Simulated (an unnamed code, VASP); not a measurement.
One calculation of Pt, two programs

INCAR

```
SYSTEM = Pt
  ALGO = Fast
  EDIFF = 1E-7
  ENCUT = 520
  GGA = PS
  ISIF = 2
  ISMEAR = 0
  LASPH = .True.
  LCHARG = .True.
  LELF = .True.
  LREAL = .False.
  LVHAR = .True.
  LWAVE = .False.
  NBANDS = 11
  NELM = 80
  PREC = Accurate
  SIGMA = 0.15
```

Contents of KPOINTS:

```
k-points
0
Gamma
  22 22 22
  0 0 0
```

Contents of POSCAR:

```
Pt
1.0
   -1.5248117500      1.5248117500      1.5842200000
    1.5248117500     -1.5248117500      1.5842200000
    1.6436282500      1.6436282500     -1.5842200000
Pt
1
Direct
    0.0000000000      0.0000000000      0.0000000000
```

Input for the unnamed code:

```yaml
crystal:
  lattice:
    - [-1.52481175, 1.52481175, 1.58422]
    - [1.52481175, -1.52481175, 1.58422]
    - [1.64362825, 1.64362825, -1.58422]
  atoms:
    - { symbol: Pt, position: [0.0, 0.0, 0.0] }
basis:
  ecutwfc: 420
kpoints:
  mp_grid: { grid: [22, 22, 22] }
hamiltonian:
  xc: pbesol
scf:
  occupations: { method: gaussian, width: 0.15 }
output:
  forces: true
  stress: true
  eigenvalues: true
```

Change from the starting cell: strain +0.0750 x Voigt [0, 0, 0, 0, 0, 1], atoms carried along.

Alike in both runs: task single point; functional PBEsol; k mesh 22 × 22 × 22; occupations gaussian, width 0.15 eV; no spin polarisation.

|  | VASP | unnamed code |
| --- | --- | --- |
| version | VASP 6.6.1 | unnamed code |
| potentials or method | VASP PAW PBE potentials, release 64 (Pt) | scalar-relativistic, plane waves, PAW |
| plane-wave cutoff (eV) | 520 | 420 |
| valence electrons in the cell | 10 | 18 |

```csv
,VASP,unnamed code,unnamed code less VASP
gap on the k mesh at the Fermi level (eV),none,none,-
pressure (GPa),-9.4,-9.0,+0.38
"traceless stress, the component that is largest in VASP (GPa)",-10.53,-10.59,-0.062
```

VASP's potentials were made for PBE, not for PBEsol. A gap of «none» marks a metal or a gap that the smearing closes. With one functional, cell and mesh, what is left measures potentials, basis and numerics. VASP's potentials hold 10 valence electrons a cell and the unnamed code's 18, so a difference there can come from the potentials and not from the codes.

Neither program's run includes spin-orbit coupling.

How long it took:

|  | unnamed code | VASP |
| --- | --- | --- |
| wall time | 16 s | not given |
| run on | 1 thread | 1 core |
| processor | Intel Xeon Platinum 8259CL (Skylake/Cascade Lake) | AMD EPYC 9R45 (Zen 5) |
| launch command | `dft run input.yaml --threads 1 --pin off --max-ram 2560MiB --backend cpu --events-out ev --progress --plain --runs-dir out` | `mpirun -np 1 vasp_std > vasp.out` |

Each time is that of a single run on a shared host, so it is rough. A run may also have computed things that aren't shown. The unnamed code was a development build.
